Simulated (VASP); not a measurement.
A run of VASP 6.6.1 is set up as follows.

The input INCAR:

```
SYSTEM = Si
  PREC = Accurate
  ENCUT = 600
  EDIFF = 1E-8
  ISMEAR = 0
  SIGMA = 0.01
  LREAL = .False.
  LASPH = .True.
  NELM = 60
  ALGO = Normal
  ISIF = 3
  LWAVE = .False.
  LCHARG = .False.
  METAGGA = R2SCAN
  LMIXTAU = .True.
  IBRION = 6
  NFREE = 2
  POTIM = 0.015
  NSW = 1
```

File KPOINTS:

```
Automatic mesh
0
Gamma
  8 8 8
  0 0 0
```

Contents of POSCAR:

```
Si
1.0
    0.0000000000      2.7220875855      2.7220875855
    2.7220875855      0.0000000000      2.7220875855
    2.7220875855      2.7220875855      0.0000000000
Si
2
Direct
    0.2500000000      0.2500000000      0.2500000000
    0.0000000000      0.0000000000      0.0000000000
```

Potentials or basis: VASP PAW PBE potentials, release 64 (Si).

Run with:

```console
$ cat potpaw_PBE.64/Si/POTCAR > POTCAR
$ mpirun -np 1 vasp_std > vasp.out
```

Task: What does it give for the elastic constants C11, C12, C44?

Result: 168, 61, 82 GPa.

Task: Predict the Voigt bulk modulus.

Result: 97 GPa.

Task: What does it give for the highest phonon frequency at Γ?

Result: 518 cm⁻¹.

Phonon frequencies in cm⁻¹ (negative: imaginary):
```csv
q point,frequencies
"(0.000, 0.000, 0.000)",0 0 0 518 518 518
```

Caveat: the PAW data sets were made with another functional, which shifts forces and pressure a little.

Run time: the r2SCAN elastic-constant run behind this (2 atoms in its input) needed 18 min of wall time on one MPI rank of Intel Xeon 8259CL. The host was shared with other jobs, which can slow a run.
